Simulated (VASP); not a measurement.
# Ir (Fd-3m) in VASP: further runs

The runs below take Ir through relaxation of cell and atoms, single point, with PBEsol.

Program: VASP 6.6.1. These are calculated values, not measurements. Logs are shortened: lines on timing, memory, paths and dates and some standing lists are left out, and cuts for length are marked.

**1. The cell of the first run**

It takes space group Fd-3m (No. 227, cubic). The conventional cell has a = 6.323 Å, b = 6.323 Å, c = 6.323 Å, α = 90.00°, β = 90.00°, γ = 90.00°. Within 3.6 Å of Ir (site symmetry -43m) lie 4 Ir at 2.74 Å.

This isn't the form of Ir at room conditions, which is fcc.

**2. Relaxation of cell and atoms, PBEsol**

INCAR reads:

```
SYSTEM = Ir
PREC = Accurate ; ENCUT = 500
EDIFF = 1E-7 ; ISMEAR = 0
SIGMA = 0.1 ; LREAL = .False.
LASPH = .True. ; NELM = 120
ALGO = Normal ; ISIF = 3
LWAVE = .False. ; LCHARG = .False.
GGA = PS ; IBRION = 2
NSW = 80 ; EDIFFG = -0.05
GGA_COMPAT = .False. ; NELMIN = 4
```

KPOINTS reads:

```
regular mesh
0
Gamma
  6 6 6
  0 0 0
```

POSCAR reads:

```
Ir
1.0
    0.0000000000      3.1616717743      3.1616717743
    3.1616717743      0.0000000000      3.1616717743
    3.1616717743      3.1616717743      0.0000000000
Ir
2
Direct
    0.5000000000      0.5000000000      0.5000000000
    0.7500000000      0.7500000000      0.7500000000
```

Potentials or basis: VASP PAW PBE potentials, release 64 (Ir).

Launch:

```bash
> cat potpaw_PBE.64/Ir/POTCAR > POTCAR
> mpirun -np 1 vasp_std > vasp.out
```

OUTCAR:

```text
SYSTEM = Ir
   PREC = Accurate
   ENCUT = 500
   EDIFF = 1E-7
   ISMEAR = 0
   LREAL = .False.
   LASPH = .True.
   NELM = 120
   ISIF = 3
   GGA = PS
   IBRION = 2
   NSW = 80
   EDIFFG = -0.05
   NELMIN = 4

 ion  position               nearest neighbor table
   1  0.500  0.500  0.500-   2 2.74   2 2.74   2 2.74   2 2.74
   2  0.750  0.750  0.750-   1 2.74   1 2.74   1 2.74   1 2.74

  LATTYP: Found a face centered cubic cell.
 ALAT       =     6.3233435486

  Lattice vectors:

 A1 = (   0.0000000000,   3.1616717743,   3.1616717743)
 A2 = (   3.1616717743,   0.0000000000,   3.1616717743)
 A3 = (   3.1616717743,   3.1616717743,   0.0000000000)

Analysis of symmetry for initial positions (statically):
=====================================================================
 Subroutine PRICEL returns:
 Original cell was already a primitive cell.

 Routine SETGRP: Setting up the symmetry group for a
 face centered cubic supercell.

 Subroutine GETGRP returns: Found 48 space group operations
 (whereof 24 operations were pure point group operations)
 out of a pool of 48 trial point group operations.

The static configuration has the point symmetry T_d .
 The point group associated with its full space group is O_h .

Analysis of symmetry for dynamics (positions and initial velocities):
=====================================================================
 Subroutine PRICEL returns:
 Original cell was already a primitive cell.

 Routine SETGRP: Setting up the symmetry group for a
 face centered cubic supercell.

 Subroutine GETGRP returns: Found 48 space group operations
 (whereof 24 operations were pure point group operations)
 out of a pool of 48 trial point group operations.

The dynamic configuration has the point symmetry T_d .
 The point group associated with its full space group is O_h .

 Subroutine INISYM returns: Found 48 space group operations
 (whereof 24 operations are pure point group operations),
 and found     1 'primitive' translations

----------------------------------------------------------------------------------------

                                     Primitive cell

  volume of cell :      63.2092

  direct lattice vectors                    reciprocal lattice vectors
     0.000000000  3.161671774  3.161671774    -0.158144183  0.158144183  0.158144183
     3.161671774  0.000000000  3.161671774     0.158144183 -0.158144183  0.158144183
     3.161671774  3.161671774  0.000000000     0.158144183  0.158144183 -0.158144183

  length of vectors
     4.471279103  4.471279103  4.471279103     0.273913760  0.273913760  0.273913760

  position of ions in fractional coordinates (direct lattice)
     0.500000000  0.500000000  0.500000000
     0.750000000  0.750000000  0.750000000

  ion indices of the primitive-cell ions
   primitive index   ion index
                 1           1
                 2           2

----------------------------------------------------------------------------------------

 KPOINTS: regular mesh

Automatic generation of k-mesh.
 Grid dimensions read from file:
 generate k-points for:    6    6    6

 Generating k-lattice:

  Cartesian coordinates                     Fractional coordinates (reciprocal lattice)
    -0.026357364  0.026357364  0.026357364     0.166666667  0.000000000  0.000000000
     0.026357364 -0.026357364  0.026357364     0.000000000  0.166666667  0.000000000
     0.026357364  0.026357364 -0.026357364     0.000000000  0.000000000  0.166666667

  Length of vectors
     0.045652293  0.045652293  0.045652293

  Shift w.r.t. Gamma in fractional coordinates (k-lattice)
     0.000000000  0.000000000  0.000000000

 Subroutine IBZKPT returns following result:
 ===========================================

 Found     16 irreducible k-points:

 Following reciprocal coordinates:
            Coordinates               Weight
  0.000000  0.000000  0.000000      1.000000
  0.166667  0.000000  0.000000      8.000000
  0.333333  0.000000  0.000000      8.000000
  0.500000  0.000000  0.000000      4.000000
  0.166667  0.166667  0.000000      6.000000
  0.333333  0.166667  0.000000     24.000000
[... 8 lines left out ...]
 -0.333333  0.333333  0.166667     24.000000
 -0.333333  0.500000  0.166667     12.000000
   k-points           NKPTS =     16   k-points in BZ     NKDIM =     16   number of bands    NBANDS=     13
   number of dos      NEDOS =    301   number of ions     NIONS =      2
   total plane-waves  NPLWV =  46656
   dimension x,y,z NGX =    36 NGY =   36 NGZ =   36
   dimension x,y,z NGXF=    72 NGYF=   72 NGZF=   72
   ions per type =               2
   NGX,Y,Z   is equivalent  to a cutoff of  13.39, 13.39, 13.39 a.u.
   NGXF,Y,Z  is equivalent  to a cutoff of  26.77, 26.77, 26.77 a.u.
 SYSTEM =  Ir
   PREC   = accura    normal or accurate (medium, high low for compatibility)
   ISTART =      0    job   : 0-new  1-cont  2-samecut
   ICHARG =      2    charge: 1-file 2-atom 10-const
   ISPIN  =      1    spin polarized calculation?
   LNONCOLLINEAR =      F non collinear calculations
   LSORBIT =      F    spin-orbit coupling
   LASPH  =      T    aspherical Exc in radial PAW
   ENCUT  =  500.0 eV  36.75 Ry    6.06 a.u.   8.15  8.15  8.15*2*pi/ulx,y,z
   NELM   =    120;   NELMIN=  4; NELMDL= -5     # of ELM steps
   EDIFF  = 0.1E-06   stopping-criterion for ELM
   LREAL  =      F    real-space projection
   EDIFFG = -.5E-01   stopping-criterion for IOM
   NSW    =     80    number of steps for IOM
   IBRION =      2    ionic relax: 0-MD 1-quasi-New 2-CG
   NFREE  =      1    steps in history (QN), initial steepest desc. (CG)
   ISIF   =      3    stress and relaxation
   ISYM   =      2    0-nonsym 1-usesym 2-fastsym
   POTIM  = 0.5000    time-step for ionic-motion
   TEBEG  =    0.0;   TEEND  =   0.0 temperature during run
   PSTRESS=    0.0 pullay stress
   NELECT =      18.0000    total number of electrons
   NUPDOWN=      -1.0000    fix difference up-down
   EMIN   =  10.00;   EMAX   =-10.00  energy-range for DOS
   EFERMI =   0.00;   METHOD = LEGACY
   ISMEAR =     0;   SIGMA  =   0.10  broadening in eV -4-tet -1-fermi 0-gaus
   EFERMI_NEDOS =   21; number of points for ismear=-14 and -15
   IALGO  =     38    algorithm
   IMIX   =      4    mixing-type and parameters
     AMIX     =   0.40;   BMIX     =  1.00
     AMIX_MAG =   1.60;   BMIX_MAG =  1.00
  volume/ion in A,a.u.               =      31.60       213.28
  Fermi-wavevector in a.u.,A,eV,Ry     =   1.077057  2.035344 15.783477  1.160053
  Thomas-Fermi vector in A             =   2.212959
   LORBIT       =      0    0 simple, 1 ext, 2 COOP (PROOUT), +10 PAW based schemes
   GGA     = PS    functional components
   LHFCALC =     F    Hartree Fock is set to
   AEXX    =    0.0000 exact exchange contribution
   IVDW    =     0    specifies the selected vdW correction
   LEPSILON=     F    determine dielectric tensor
   LRPA    =     F    only Hartree local field effects (RPA)
 conjugate gradient relaxation of ions
 non-spin polarized calculation
 Gauss-broadening in eV      SIGMA  =   0.10
  energy-cutoff  :      500.00
  volume of cell :       63.21
 maximum number of plane-waves:      1639
 NGX is ok and might be reduce to    36
   NGX = 17   NGY = 17   NGZ = 17

--------------------------------------- Ionic step        1  -------------------------------------------

 number of electron      18.0000003 magnetization

 Free energy of the ion-electron system (eV)
  ---------------------------------------------------
  ext. energy  EPLUGINS =         0.00000000
  ---------------------------------------------------
  free energy    TOTEN  =       -14.22049395 eV

  energy without entropy =      -14.19758559  energy(sigma->0) =      -14.20903977

 E-fermi :   1.2733     XC(G=0):  -9.4021

 val. band max:        1.2625110916   @ k =  -0.1667   0.1667   0.0000
 cond. band min:       1.3213217198   @ k =   0.5000   0.0000   0.0000
 fundamental gap:      0.0588106282
 Fermi energy:         1.2732680270

 k-point     1 :       0.0000    0.0000    0.0000
  band No.  band energies     occupation
      1      -4.2486      2.00000
      2      -1.5968      2.00000
      3      -1.5968      2.00000
      4      -1.5935      2.00000
      5      -1.5935      2.00000
      6      -1.5935      2.00000
      7       0.2719      2.00000
      8       0.2719      2.00000
      9       0.2719      2.00000
     10       1.5611      0.00005
     11       1.5611      0.00005
     12       9.7879      0.00000
     13      10.6543      0.00000
[... 273 lines left out ...]
--------------------------------------- Ionic step        2  -------------------------------------------

 number of electron      18.0000000 magnetization

 E-fermi :  14.6312     XC(G=0): -14.7157

 val. band max:       14.1225931470   @ k =  -0.3333   0.1667   0.0000
 cond. band min:      14.6628134359   @ k =  -0.3333   0.3333   0.1667
 fundamental gap:      0.5402202890
 Fermi energy:        14.6312402829

 k-point     1 :       0.0000    0.0000    0.0000
  band No.  band energies     occupation
      1       1.5251      2.00000
      2       3.5972      2.00000
      3       3.5972      2.00000
      4       6.1198      2.00000
      5       6.1198      2.00000
      6       6.1198      2.00000
      7      11.2285      2.00000
      8      11.2285      2.00000
      9      11.2285      2.00000
     10      17.5873      0.00000
     11      17.5873      0.00000
     12      26.0013      0.00000
     13      27.7816      0.00000
[... 303 lines left out ...]
  FREE ENERGIE OF THE ION-ELECTRON SYSTEM (eV)
  ---------------------------------------------------
  free  energy   TOTEN  =       -15.7665198920 eV

  energy  without entropy=      -15.7512503512  energy(sigma->0) =      -15.75888512

 E-fermi :   3.5779     XC(G=0): -10.6438

 val. band max:        3.4928029493   @ k =   0.5000   0.3333   0.1667
 cond. band min:       3.6439513409   @ k =  -0.1667   0.1667   0.0000
 fundamental gap:      0.1511483916
 Fermi energy:         3.5779206864

 k-point     1 :       0.0000    0.0000    0.0000
  band No.  band energies     occupation
      1      -3.5340      2.00000
      2      -0.6024      2.00000
      3      -0.6024      2.00000
      4      -0.4063      2.00000
      5      -0.4063      2.00000
      6      -0.4063      2.00000
      7       2.1045      2.00000
      8       2.1045      2.00000
      9       2.1045      2.00000
     10       4.1415      0.00000
     11       4.1415      0.00000
     12      13.7619      0.00000
     13      13.7886      0.00000
[... 226 lines left out ...]
  band No.  band energies     occupation
      1      -1.1907      2.00000
      2      -1.1907      2.00000
      3      -0.5546      2.00000
      4      -0.5546      2.00000
      5       0.6859      2.00000
      6       0.6859      2.00000
      7       1.3242      2.00000
      8       1.3242      2.00000
      9       4.2461      0.00000
     10       4.2461      0.00000
     11       5.0445      0.00000
     12       5.0445      0.00000
     13       6.6630      0.00000

[... ionic steps 4 to 7 ...]

--------------------------------------- Ionic step        8  -------------------------------------------

 number of electron      18.0000000 magnetization

------------------------ aborting loop because EDIFF is reached ----------------------------------------
[... 67 lines left out ...]
--------------------------------------- Ionic step       10  -------------------------------------------

 number of electron      18.0000000 magnetization

 Free energy of the ion-electron system (eV)
  ---------------------------------------------------
  ext. energy  EPLUGINS =         0.00000000
  ---------------------------------------------------
  free energy    TOTEN  =       -17.24134108 eV

  energy without entropy =      -17.22837367  energy(sigma->0) =      -17.23485737

 E-fermi :   5.3953     XC(G=0): -11.4981

 val. band max:        5.3789619341   @ k =  -0.3333   0.3333   0.0000
 cond. band min:       5.6069254248   @ k =  -0.1667   0.1667   0.0000
 fundamental gap:      0.2279634906
 Fermi energy:         5.3952997453

 k-point     1 :       0.0000    0.0000    0.0000
  band No.  band energies     occupation
      1      -2.8568      2.00000
      2       0.1646      2.00000
      3       0.1646      2.00000
      4       0.5975      2.00000
      5       0.5975      2.00000
      6       0.5975      2.00000
      7       3.6026      2.00000
      8       3.6026      2.00000
      9       3.6026      2.00000
     10       6.2960      0.00000
     11       6.2960      0.00000
     12      16.3047      0.00000
     13      16.3721      0.00000
[... 267 lines left out ...]
  FREE ENERGIE OF THE ION-ELECTRON SYSTEM (eV)
  ---------------------------------------------------
  free  energy   TOTEN  =       -17.2413410789 eV

  energy  without entropy=      -17.2283736667  energy(sigma->0) =      -17.23485737

 reached required accuracy - stopping structural energy minimisation
```

It took 68 s on 1 thread of Intel Xeon Platinum 8559C (Emerald Rapids), shared host; peak memory 0.22 GiB.

What came out:

- Free energy: -17.2413 eV
- Relaxed volume: 20.88 Å³/atom
- Relaxed cell: a = 3.894 Å, b = 3.894 Å, c = 3.894 Å, α = 60.00°, β = 60.00°, γ = 60.00°
- Space group after relaxing (to 0.1 Å): Fd-3m (No. 227)
- Pressure after relaxing: 0.0 GPa
- Band gap on the k mesh: zero (bands 9 and 10 overlap by 1.40 eV)

Final structure:
```
Ir
1.0
     0.00000    2.75355    2.75355
     2.75355    0.00000    2.75355
     2.75355    2.75355    0.00000
Ir
2
Direct
  0.50000 0.50000 0.50000
  0.75000 0.75000 0.75000
```

Caveat: the volume moved by over 15 % at a fixed basis, so the end points are rough; the PAW data sets were made with another functional, which shifts forces and pressure a little; spin-orbit coupling is left out, which moves the levels of the heavy elements.

**3. Single point, PBEsol**

This run uses another cell than the first one, of 20.85 Å³/atom.

INCAR reads:

```
  PREC = Accurate
  ENCUT = 520
  EDIFF = 1E-6
  ISMEAR = 0
  SIGMA = 0.1
  LREAL = False
  LASPH = True
  NELM = 60
  ALGO = Normal
  ISIF = 2
  LWAVE = False
  LCHARG = True
  GGA = PS
  LELF = True
  LVHAR = True
  NBANDS = 16
```

KPOINTS reads:

```
Automatic mesh
0
Gamma
  14 14 14
```

POSCAR reads:

```
Ir
1.0
    0.0000000000      2.7525536503      2.7525536503
    2.7525536503      0.0000000000      2.7525536503
    2.7525536503      2.7525536503      0.0000000000
Ir
2
Direct
    0.5000000000      0.5000000000      0.5000000000
    0.7500000000      0.7500000000      0.7500000000
```

Potentials or basis: VASP PAW PBE potentials, release 64 (Ir).

Launch:

```bash
> cat potpaw_PBE.64/Ir/POTCAR > POTCAR
> mpirun -np 1 vasp_std > vasp.out
```

Run time: 29 s. Hardware: 1 thread of Intel Xeon 6975P-C (Granite Rapids), shared host; peak memory 0.21 GiB.

Results (log left out):

```
Free energy            : -17.2560 eV
Pressure               : -0.3 GPa
Band gap on the k mesh : zero (bands 9 and 10 overlap by 1.61 eV)
```

Levels at points of the mesh, in eV from the Fermi level:
```tsv
k point	band 6	band 7	band 8	band 9	band 10	band 11	band 12	band 13
(0.00, 0.00, 0.00)	-4.84	-1.82	-1.82	-1.82	0.87	0.87	10.91	10.99
(0.50, 0.00, 0.00)	-4.89	-2.09	-1.02	-1.02	0.28	0.28	1.49	8.92
(0.50, 0.50, 0.00)	-3.79	-2.56	-2.56	0.61	0.61	2.02	2.02	3.74
```

Caveat: the PAW data sets were made with another functional, which shifts forces and pressure a little; spin-orbit coupling is left out, which moves the levels of the heavy elements.

**4. Relaxation of cell and atoms, PBEsol**

This run uses another cell than the first one, of 20.90 Å³/atom.

INCAR reads:

```
  ALGO = Normal
  EDIFF = 1E-7
  EDIFFG = -0.01
  ENCUT = 600
  GGA = PS
  IBRION = 2
  ISIF = 3
  ISMEAR = 0
  LASPH = True
  LCHARG = False
  LREAL = False
  LWAVE = False
  NELM = 80
  NSW = 80
  PREC = Accurate
  SIGMA = 0.1
```

KPOINTS reads:

```
k-points
0
Gamma
  14 14 14
```

POSCAR reads:

```
Ir
1.0
    0.0000000000      2.7546891275      2.7546891275
    2.7546891275      0.0000000000      2.7546891275
    2.7546891275      2.7546891275      0.0000000000
Ir
2
Direct
    0.5000000000      0.5000000000      0.5000000000
    0.7500000000      0.7500000000      0.7500000000
```

Launch:

```bash
> cat potpaw_PBE.64/Ir/POTCAR > POTCAR
> mpirun -np 1 vasp_std > vasp.out
```

Run time: 43 s. Hardware: 1 thread of Intel Xeon 6975P-C (Granite Rapids), shared host; peak memory 0.22 GiB.

Results (log left out):

```yaml
Free_energy: -17.2559 eV
Relaxed_volume: 20.83 Å³/atom
Relaxed_cell: a = 3.891 Å, b = 3.891 Å, c = 3.891 Å, α = 60.00°, β = 60.00°, γ = 60.00°
Space_group_after_relaxing_to_0.1_Å: Fd-3m (No. 227)
Energy_gained_by_relaxing: 0.2 meV/atom
Ionic_steps: 3
Pressure_after_relaxing: 0.0 GPa
Band_gap_on_the_k_mesh: zero (bands 9 and 10 overlap by 1.62 eV)
```

The path:
```
step  energy change (eV)  largest force (eV/Å)  pressure (GPa)  volume (Å³)
   1              0.0000                0.0000           -0.75        41.81
   2              0.0026                0.0000            2.20        41.22
   3             -0.0004                0.0000            0.00        41.65
```

Final structure:
```
Ir
1.0
     0.00000    2.75128    2.75128
     2.75128    0.00000    2.75128
     2.75128    2.75128    0.00000
Ir
2
Direct
  0.50000 0.50000 0.50000
  0.75000 0.75000 0.75000
```

Levels at points of the mesh, in eV from the Fermi level:
```tsv
k point	band 6	band 7	band 8	band 9	band 10	band 11	band 12	band 13
(0.00, 0.00, 0.00)	-4.84	-1.83	-1.83	-1.83	0.87	0.87	10.92	10.99
(0.50, 0.00, 0.00)	-4.90	-2.10	-1.02	-1.02	0.28	0.28	1.50	8.93
(0.50, 0.50, 0.00)	-3.79	-2.57	-2.57	0.61	0.61	2.02	2.02	3.74
```

Caveat: the PAW data sets were made with another functional, which shifts forces and pressure a little; spin-orbit coupling is left out, which moves the levels of the heavy elements.

**5. Overview**

```tsv
task	cell	k mesh	cutoff (eV)	gap on the mesh (eV)	pressure (GPa)	relaxed volume (Å³/atom)
relaxation of cell and atoms	relaxed from a = 4.471 Å, angles 60.0°, 2 atoms	6 × 6 × 6	500	none	0.0	20.88
single point	a = 3.893 Å, angles 60.0°, 2 atoms	14 × 14 × 14	520	none	-0.3	-
relaxation of cell and atoms	relaxed from a = 3.896 Å, angles 60.0°, 2 atoms	14 × 14 × 14	600	none	0.0	20.83
```

Alike in all rows: level PBEsol; potentials or basis VASP PAW PBE potentials, release 64 (Ir); no spin polarisation; smearing gaussian 0.1 eV.

Caveats: the PAW data sets were made with another functional, which shifts forces and pressure a little; spin-orbit coupling is left out, which moves the levels of the heavy elements; the volume moved by over 15 % at a fixed basis, so the end points are rough (at least some runs).

Absolute energies hang on the potentials; compare differences alone.
